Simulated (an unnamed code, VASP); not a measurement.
Two plane-wave programs on TiC

INCAR

```
PREC = Accurate
ENCUT = 520
EDIFF = 1E-7
ISMEAR = 0
SIGMA = 0.15
LREAL = F
LASPH = T
NELM = 60
ALGO = Normal
ISIF = 2
LWAVE = F
LCHARG = F
GGA = PE
NBANDS = 15
```

KPOINTS

```
regular mesh
0
Gamma
  18 18 18
```

Contents of POSCAR:

```
TiC
1.0
    0.0000000000      2.1640000000      2.1640000000
    2.1640000000      0.0000000000      2.1640000000
    2.1640000000      2.1640000000      0.0000000000
Ti C
1 1
Direct
   -0.0231053604     -0.0231053604     -0.0422464678
    0.5000000000      0.5000000000      0.5000000000
```

Input for the unnamed code:

```yaml
crystal:
  lattice:
    - [0.0, 2.164, 2.164]
    - [2.164, 0.0, 2.164]
    - [2.164, 2.164, 0.0]
  atoms:
    - { symbol: Ti, position: [-0.0231053604, -0.0231053604, -0.0422464678] }
    - { symbol: C, position: [0.5, 0.5, 0.5] }
basis:
  ecutwfc: 420
kpoints:
  mp_grid: { grid: [18, 18, 18] }
hamiltonian:
  xc: pbe
scf:
  occupations: { method: gaussian, width: 0.15 }
output:
  forces: true
  stress: true
  eigenvalues: true
```

Alike in both runs: task single point; functional PBE; k mesh 18 × 18 × 18; occupations gaussian, width 0.15 eV; no spin polarisation.

|  | VASP | unnamed code |
| --- | --- | --- |
| version | VASP 6.6.1 | unnamed code |
| potentials or method | VASP PAW PBE potentials, release 64 (Ti_sv, C) | scalar-relativistic, plane waves, PAW |
| plane-wave cutoff (eV) | 520 | 420 |
| valence electrons in the cell | 16 | 16 |

|  | VASP | unnamed code | unnamed code less VASP |
| --- | --- | --- | --- |
| gap on the k mesh at the Fermi level (eV) | none | none | - |
| pressure (GPa) | 6.8 | 6.6 | -0.20 |
| traceless stress, the component that is largest in VASP (GPa) | -2.80 | -2.78 | +0.015 |
| rms of the force components (eV/Å) | 1.043 | 1.038 | -0.0054 |

Atom by atom the forces differ by 0.005 eV/Å (rms over components). A gap of «none» marks a metal or a gap that the smearing closes.

Run times:

|  | unnamed code | VASP |
| --- | --- | --- |
| wall time | 18 s | not given |
| run on | 1 thread | 1 core |
| processor | Intel Xeon 6975P-C (Granite Rapids) | Intel Xeon 8259CL |
| launch command | `dft run input.yaml --threads 1 --pin off --max-ram 2560MiB --backend cpu --events-out ev --progress --plain --runs-dir out` | `mpirun -np 1 vasp_std > vasp.out` |

Each time is that of a single run on a host shared with other jobs, which can slow it. A run may also have computed things that aren't shown. The unnamed code was a development build. These times show the scale of the cost.
